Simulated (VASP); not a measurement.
Set up this calculation in VASP 6.6.1, as the native input.

| Quantity | Value |
| --- | --- |
| Task | electric field gradients |
| Functional | LDA |
| Potentials or basis | VASP PAW LDA potentials, release 64 (La, Tl_d) |
| Cutoff | 520 eV |
| k mesh | 8 × 8 × 8 |
| Occupations | fermi-dirac, width 0.08 eV |
| Spin | no spin polarisation |
| Dipole correction | no |
| Further INCAR settings | ALGO = Normal; EDIFF = 1e-08; NBANDS = 31 |

The structure of La3Tl lies in POSCAR:

```
La3Tl
1.0
    5.0600000000     -0.0506000000     -0.0506000000
   -0.0506000000      5.0600000000     -0.0506000000
   -0.0506000000     -0.0506000000      5.0600000000
La Tl
3 1
Direct
    0.0000000000      0.5000000000      0.5000000000
    0.5000000000      0.0000000000      0.5000000000
    0.5000000000      0.5000000000      0.0000000000
    0.0000000000      0.0000000000      0.0000000000
```

This cell differs from its parent crystal: equal xy, yz and zx shear strains of -2 %.

One way to write it, as run:

INCAR

```
SYSTEM = La3Tl
PREC     = Accurate       ! precision mode
ENCUT    = 520            ! plane-wave cutoff, eV
EDIFF    = 1E-8           ! SCF threshold, eV
ISMEAR   = -1             ! smearing method
SIGMA    = 0.08           ! smearing width, eV
LREAL    = .FALSE.        ! projectors in reciprocal space
LASPH    = .TRUE.         ! aspherical terms in the spheres
NELM     = 80             ! most SCF steps
ALGO     = Normal         ! electronic algorithm
ISIF     = 2              ! what is computed and relaxed
LWAVE    = .FALSE.        ! write WAVECAR
LCHARG   = .FALSE.        ! write CHGCAR
LEFG     = .TRUE.       
NBANDS   = 31             ! bands
```

KPOINTS

```
Automatic mesh
0
G
  8 8 8
  0 0 0
```

Potentials or basis: VASP PAW LDA potentials, release 64 (La, Tl_d).

Command:

```console
$ cat potpaw_LDA.64/La/POTCAR potpaw_LDA.64/Tl_d/POTCAR > POTCAR
$ mpirun -np 1 vasp_std > vasp.out
```

It gave:

The pressure is -3.6 GPa, the band gap on the k mesh is zero (bands 23 and 24 overlap by 0.98 eV) and the largest electric field gradient by atom is La +128.3; Tl -26.3 V/Å².

Caveat: the cell differs from its parent crystal (equal xy, yz and zx shear strains of -2 %); the cell stands under tension; without QUAD_EFG the Cq values of the log hold for a quadrupole moment of 1 mb, not for the nuclei; spin-orbit coupling is left out, which moves the levels of the heavy elements.

Wall time 7.5 min on 1 thread of Intel Xeon 8481C, with other jobs on the host, peak memory 0.39 GiB.
